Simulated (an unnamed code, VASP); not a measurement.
**SrTiO3: VASP beside the unnamed code**

File INCAR:

```
  ALGO = Normal
  EDIFF = 1E-7
  ENCUT = 520
  GGA = PE
  ISIF = 2
  ISMEAR = 0
  LASPH = True
  LCHARG = False
  LREAL = False
  LWAVE = False
  NBANDS = 28
  NELM = 60
  PREC = Accurate
  SIGMA = 0.05
```

Contents of KPOINTS:

```
k-points
0
Gamma
  8 8 8
```

File POSCAR:

```
SrTiO3
1.0
    3.9364035682      0.0000000000      0.0000000000
    0.0000000000      3.9364035682      0.0000000000
    0.0000000000      0.0000000000      3.9364035682
Sr Ti O
1 1 3
Direct
    0.0000000000      0.0000000000      0.0000000000
    0.5000000000      0.4491922013      0.4745961007
    0.0000000000      0.5000000000      0.5000000000
    0.5000000000      0.0000000000      0.5000000000
    0.5000000000      0.5000000000      0.0000000000
```

Input for the unnamed code:

```yaml
crystal:
  lattice:
    - [3.9364035682, 0.0, 0.0]
    - [0.0, 3.9364035682, 0.0]
    - [0.0, 0.0, 3.9364035682]
  atoms:
    - { symbol: Sr, position: [0.0, 0.0, 0.0] }
    - { symbol: Ti, position: [0.5, 0.4491922013, 0.4745961007] }
    - { symbol: O, position: [0.0, 0.5, 0.5] }
    - { symbol: O, position: [0.5, 0.0, 0.5] }
    - { symbol: O, position: [0.5, 0.5, 0.0] }
basis:
  ecutwfc: 420
kpoints:
  mp_grid: { grid: [8, 8, 8] }
hamiltonian:
  xc: pbe
scf:
  occupations: { method: gaussian, width: 0.05 }
output:
  forces: true
  stress: true
  eigenvalues: true
```

Alike in both runs: task single point; functional PBE; k mesh 8 × 8 × 8; occupations gaussian, width 0.05 eV; no spin polarisation.

```csv
,VASP,unnamed code
version,VASP 6.6.1,unnamed code
potentials or method,"VASP PAW PBE potentials, release 64 (Sr_sv, Ti_sv, O)","scalar-relativistic, plane waves, PAW"
plane-wave cutoff (eV),520,420
valence electrons in the cell,40,40
```

The unnamed code gave:

```
gap on the k mesh at the Fermi level (eV)                     : 2.12
least direct gap on the mesh (eV)                             : 2.77
pressure (GPa)                                                : 3.2
traceless stress, the component that is largest in VASP (GPa) : 3.67
rms of the force components (eV/Å)                            : 0.517
```

Estimate VASP's values.

gap on the k mesh at the Fermi level (eV): 2.09; least direct gap on the mesh (eV): 2.75; pressure (GPa): 3.8; traceless stress, the component that is largest in VASP (GPa): 3.78; rms of the force components (eV/Å): 0.549.

Atom by atom the forces differ by 0.038 eV/Å (rms over components).

How long it took:

|  | VASP | unnamed code |
| --- | --- | --- |
| wall time | not given | 5.8 s |
| run on | 1 core | 2 threads |
| processor | AMD EPYC 7R43 (Zen 3) | Intel Xeon 6975P-C (Granite Rapids) |
| launch command | `mpirun -np 1 vasp_std > vasp.out` | `dft run input.yaml --threads 2 --pin off --max-ram 5120MiB --backend cpu --events-out ev --progress --plain --runs-dir out` |

Each run was timed once on a host shared with other jobs, which can slow it. A time includes anything else that the run computed. The unnamed code was a development build. These times show the scale of the cost.
